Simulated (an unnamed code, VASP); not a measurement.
## Two plane-wave programs on NiSO

Contents of POSCAR:

```
NiSO
1.0
    3.4144144047      0.0000000000      0.0000000000
   -1.7072072024      2.9569696135      0.0000000000
    0.0000000000      0.0000000000     29.0965856008
Ni O S
1 1 1
Direct
    0.3333333333      0.6666666667      0.3093977121
    0.6666666667      0.3333333333      0.3383742404
    0.6666666667      0.3333333333      0.2801719777
```

INCAR.step1

```
SYSTEM = NiSO
ALGO = Normal ; DIPOL = 0.5 0.5 0.309
EDIFF = 1E-4 ; ENCUT = 520
GGA = PE ; IDIPOL = 3
ISMEAR = 0 ; LASPH = .True.
LCHARG = .False. ; LDIPOL = .True.
LREAL = .False. ; LWAVE = .True.
NBANDS = 18 ; NELM = 80
PREC = Accurate ; SIGMA = 0.01
```

INCAR.step2

```
SYSTEM = NiSO
ALGO = Normal ; DIPOL = 0.5 0.5 0.309
EDIFF = 1E-6 ; ENCUT = 520
IDIPOL = 3 ; ISIF = 2
ISMEAR = 0 ; ISTART = 1
LASPH = .True. ; LCHARG = .False.
LDIPOL = .True. ; LMIXTAU = .True.
LREAL = .False. ; LWAVE = .False.
METAGGA = R2SCAN ; NBANDS = 18
NELM = 80 ; PREC = Accurate
SIGMA = 0.01
```

KPOINTS

```
k-points
0
Gamma
  12 12 1
  0 0 0
```

Input for the unnamed code:

```yaml
crystal:
  lattice:
    - [3.4144144047, 0.0, 0.0]
    - [-1.7072072024, 2.9569696135, 0.0]
    - [0.0, 0.0, 29.0965856008]
  atoms:
    - { symbol: Ni, position: [0.3333333333, 0.6666666667, 0.3093977121] }
    - { symbol: O, position: [0.6666666667, 0.3333333333, 0.3383742404] }
    - { symbol: S, position: [0.6666666667, 0.3333333333, 0.2801719777] }
  periodic: [true, true, false]
kpoints:
  mp_grid: { grid: [12, 12, 1] }
  band_path:
    path:
      - [0.0, 0.0, 0.0]
      - [0.5, 0.0, 0.0]
      - [0.3333333333, 0.3333333333, 0.0]
      - [-0.067708, 0.026042, 0.0]
      - [0.1, 0.0, 0.0]
    npoints: 1
hamiltonian:
  xc: r2scan
scf:
  occupations: { method: fixed }
  n_extra_bands: 4
output:
  forces: true
  stress: true
  eigenvalues: true
```

Alike in both runs: task single point; functional r2SCAN; k mesh 12 × 12 × 1; no spin polarisation.

```csv
,VASP,unnamed code
version,VASP 6.6.1,unnamed code
potentials or method,"VASP PAW PBE potentials, release 64 (Ni, O, S)","plane waves, PAW"
plane-wave cutoff (eV),520,500
occupations,"gaussian, width 0.01 eV",fixed
valence electrons in the cell,22,30
```

```tsv
	VASP	unnamed code	unnamed code less VASP
gap on the k mesh at the Fermi level (eV)	0.29	0.30	+0.016
rms of the force components (eV/Å)	0.008	0.001	-0.0075
```

VASP's potentials were made for PBE, not for r2SCAN. Atom by atom the forces differ by 0.009 eV/Å (rms over components). VASP's potentials hold 22 valence electrons a cell and the unnamed code's 30, so a difference there can come from the potentials and not from the codes.

Run times:

- unnamed code: 17 s of wall time on 2 threads of an Arm Neoverse V2, started by `dft run input.yaml --threads 2 --pin off --max-ram 2764MiB --backend cpu --events-out ev --progress --plain --runs-dir out`.

Each time is that of a single run on a host shared with other jobs, which can slow it. A time includes anything else that the run computed. The unnamed code was a development build.
